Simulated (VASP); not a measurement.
Crystal: As2S.

```
As S
1.0
    -3.33249    3.33249    2.77397
     3.33249   -3.33249    2.77397
     3.33249    3.33249   -2.77397
As S
4 2
Cartesian
  1.1131 4.4455 0.0000
  2.2194 1.1131 0.0000
  2.2194 -1.1131 2.7740
  1.1131 2.2194 2.7740
  0.0000 0.0000 1.3870
  0.0000 0.0000 4.1610
```

| Quantity | Value |
| --- | --- |
| Program | VASP 6.6.1 |
| Task | relaxation of cell and atoms |
| Functional | PBE |
| Potentials or basis | VASP PAW PBE potentials, release 64 (As, S) |
| Cutoff | 500 eV |
| k mesh | 4 × 4 × 4 |
| Occupations | gaussian, width 0.1 eV |
| Spin | no spin polarisation |

At the start: pressure -4.4 GPa; volume 20.54 Å³/atom.

Question: How do energy, volume and symmetry change on relaxing?

Answer: Over 19 steps the energy falls by 350.5 meV/atom and the volume is 19.81 Å³/atom (-3.5 %); space group I4/mcm (No. 140, to 0.1 Å) before and after.

Step by step:
```tsv
step	energy change (eV)	largest force (eV/Å)	pressure (GPa)	volume (Å³)
1	0.0000	0.6306	-4.39	123.23
2	-0.3594	0.9793	0.44	113.38
3	-0.4309	0.9580	4.07	108.50
4	-0.7496	0.7613	4.93	107.56
5	-1.3693	0.0397	9.01	104.10
6	-1.3192	0.7596	11.73	102.80
7	-1.3751	0.2810	9.93	103.60
8	-1.6749	0.6961	5.89	109.35
9	-1.7461	1.0178	3.86	113.59
10	-1.8591	0.4491	0.95	116.55
11	-1.8749	0.2060	-0.48	118.32
12	-1.9003	0.2017	-0.34	118.17
13	-1.9735	0.1823	0.14	117.66
14	-2.0777	0.1240	1.40	116.45
15	-2.0823	0.1058	2.05	115.85
16	-2.1000	0.0376	0.64	118.03
17	-2.1007	0.0232	0.31	118.59
18	-2.1023	0.0109	0.17	118.70
19	-2.1031	0.0075	-0.04	118.88
```

Final structure:
```
As S
1.0
    -2.84015    2.84015    3.68428
     2.84015   -2.84015    3.68428
     2.84015    2.84015   -3.68428
As S
4 2
Direct
  0.66062 0.16062 0.82124
  0.16062 0.33938 0.50000
  0.33938 0.83938 0.17876
  0.83938 0.66062 0.50000
  0.25000 0.25000 0.00000
  0.75000 0.75000 0.00000
```

Caveat: the k points lie up to 0.35 Å⁻¹ apart in the final cell, too coarse for converged energies and pressures of a metal.

Run time: the PBE cell relaxation behind this (6 atoms in its input) took 7.9 min on one MPI rank of Intel Xeon 8481C. Launch command: `mpirun -np 1 vasp_std > vasp.out`. The host was shared with other jobs, which can slow a run.
